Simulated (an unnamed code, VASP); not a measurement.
**Ag in VASP and in the unnamed code**

The input INCAR:

```
SYSTEM = Ag
PREC = Accurate ; ENCUT = 520
EDIFF = 1E-6 ; ISMEAR = 0
SIGMA = 0.1 ; LREAL = .False.
LASPH = .True. ; NELM = 80
ALGO = Normal ; ISIF = 2
LWAVE = .False. ; LCHARG = .False.
NBANDS = 12
```

Contents of KPOINTS:

```
regular mesh
0
Gamma
  13 13 13
  0 0 0
```

File POSCAR:

```
Ag
1.0
    0.0000000000      1.9996579419      1.9996579419
    1.9996579419      0.0000000000      1.9996579419
    1.9996579419      1.9996579419      0.0000000000
Ag
1
Direct
    0.0000000000      0.0000000000      0.0000000000
```

Input for the unnamed code:

```yaml
crystal:
  lattice:
    - [0.0, 1.9996579419, 1.9996579419]
    - [1.9996579419, 0.0, 1.9996579419]
    - [1.9996579419, 1.9996579419, 0.0]
  atoms:
    - { symbol: Ag, position: [0.0, 0.0, 0.0] }
hamiltonian:
  xc: lda
  pseudopotentials:
    kind: paw
    paw:
      Ag: "pseudopotentials/Ag.paw"
basis:
  ecutwfc: 420
  fft_grid_basis: typed
kpoints:
  mp_grid: { grid: [13, 13, 13], shift: [0, 0, 0] }
magnetization:
  spin_polarized: false
scf:
  occupations: { method: gaussian, width: 0.1 }
  lower_state_search: "off"
output:
  stress: true
```

Alike in both runs: task single point; functional LDA; k mesh 13 × 13 × 13; occupations gaussian, width 0.1 eV; no spin polarisation.

|  | VASP | unnamed code |
| --- | --- | --- |
| version | VASP 6.6.1 | unnamed code |
| potentials or method | VASP PAW LDA potentials, release 64 (Ag), cutoff 520 eV | plane waves (420 eV) with PAW, scalar-relativistic |
| valence electrons in the cell | 11 | 19 |

The unnamed code gave:

```
pressure (GPa) : -0.1
```

**Question.** Estimate VASP's values.

**Answer.** Pressure (GPa): 0.1.

LDA's correlation is that of Perdew and Zunger in VASP and of Perdew and Wang (1992) in the unnamed code. VASP's potentials hold 11 valence electrons a cell and the unnamed code's 19, so a difference there can come from the potentials and not from the codes.

Time and hardware:

|  | VASP | unnamed code |
| --- | --- | --- |
| wall time | not given | 0.6 s |
| run on | 1 core | 2 threads |
| processor | AMD EPYC 7R13 (Zen 3) | Intel Xeon 6975P-C (Granite Rapids) |
| launch command | `mpirun -np 1 vasp_std > vasp.out` | `dft run input.yaml --threads 2 --pin off --max-ram 5120MiB --backend cpu --events-out ev --progress --plain --runs-dir out` |

Each run was timed once on a shared host, so it is rough. A time includes anything else that the run computed. The unnamed code was a development build.
